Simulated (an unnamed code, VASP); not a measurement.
**Sn3Te: VASP beside the unnamed code**

The input INCAR:

```
SYSTEM = Sn3Te
PREC     = Accurate       ! precision mode
ENCUT    = 600            ! plane-wave cutoff, eV
EDIFF    = 1E-6           ! SCF threshold, eV
ISMEAR   = 0              ! smearing method
SIGMA    = 0.1            ! smearing width, eV
LREAL    = .FALSE.        ! projectors in reciprocal space
LASPH    = .TRUE.         ! aspherical terms in the spheres
NELM     = 60             ! most SCF steps
ALGO     = Normal         ! electronic algorithm
ISIF     = 3              ! what is computed and relaxed
LWAVE    = .FALSE.        ! write WAVECAR
LCHARG   = .FALSE.        ! write CHGCAR
GGA      = PE             ! functional
IBRION   = 2              ! ionic algorithm
NSW      = 90             ! ionic steps
EDIFFG   = -0.04          ! ionic threshold
```

File KPOINTS:

```
Automatic mesh
0
G
  4 4 2
  0 0 0
```

File POSCAR:

```
Sn3Te
1.0
    3.8476506100      0.0000000000      0.0000000000
    0.0000000000      3.8476506100      0.0000000000
    0.0000000000      0.0000000000     10.0481840900
Sn Te
3 1
Direct
    0.5000000000      0.5000000000      0.7654517900
    0.0000000000      0.0000000000      0.5000000000
    0.5000000000      0.5000000000      0.2345482100
    0.0000000000      0.0000000000      0.0000000000
```

Input for the unnamed code:

```yaml
crystal:
  lattice:
    - [3.84765061, 0.0, 0.0]
    - [0.0, 3.84765061, 0.0]
    - [0.0, 0.0, 10.04818409]
  atoms:
    - { symbol: Sn, position: [0.5, 0.5, 0.76545179] }
    - { symbol: Sn, position: [0.0, 0.0, 0.5] }
    - { symbol: Sn, position: [0.5, 0.5, 0.23454821] }
    - { symbol: Te, position: [0.0, 0.0, 0.0] }
basis:
  ecutwfc: 420
kpoints:
  mp_grid: { grid: [4, 4, 2] }
hamiltonian:
  xc: pbe
scf:
  occupations: { method: gaussian, width: 0.1 }
  lower_state_search: "off"
output:
  forces: true
  stress: true
  eigenvalues: true
relax:
  adjacent_minimum: "off"
  f_tol: 0.04
  max_steps: 70
  cell: { stress_tol: 0.4 }
```

Change from the starting cell: species swapped into the Dy3Mg type (P4/mmm, No. 123).

Alike in both runs: task relaxation of cell and atoms; functional PBE; k mesh 4 × 4 × 2; occupations gaussian, width 0.1 eV; no spin polarisation.

|  | VASP | unnamed code |
| --- | --- | --- |
| version | VASP 6.6.1 | unnamed code |
| potentials or method | VASP PAW PBE potentials, release 64 (Sn_d, Te), cutoff 600 eV | scalar-relativistic, plane waves, PAW |
| valence electrons in the cell | 48 | 58 |

```csv
,VASP,unnamed code,unnamed code less VASP
"gap on the k mesh at the Fermi level, each at its own relaxed structure (eV)",none,none,-
relaxed volume (Å³/atom),27.99,28.73,+0.738
relaxed cell length with the largest relative difference (Å),7.037,10.309,+3.2720
```

A gap of «none» marks a metal or a gap that the smearing closes. One of these differences is far larger than is usual between the two programs; its cause wasn't traced. VASP's potentials hold 48 valence electrons a cell and the unnamed code's 58, so a difference there can come from the potentials and not from the codes.

The k mesh is coarse, so the values compare programs but aren't converged. Neither program's run includes spin-orbit coupling. Noted on VASP's run: the volume moved by over 15 %.

Time and hardware:

- unnamed code: 102 s of wall time on 1 thread of an Intel Xeon at 2.5 GHz (Skylake/Cascade Lake), started by `dft run input.yaml --threads 1 --pin off --max-ram 2560MiB --backend cpu --events-out ev --progress --plain --runs-dir out`.

Each time is that of a single run on a shared host, so it is rough. The unnamed code's time covers its whole relaxation, of 12 steps. The unnamed code was a development build.
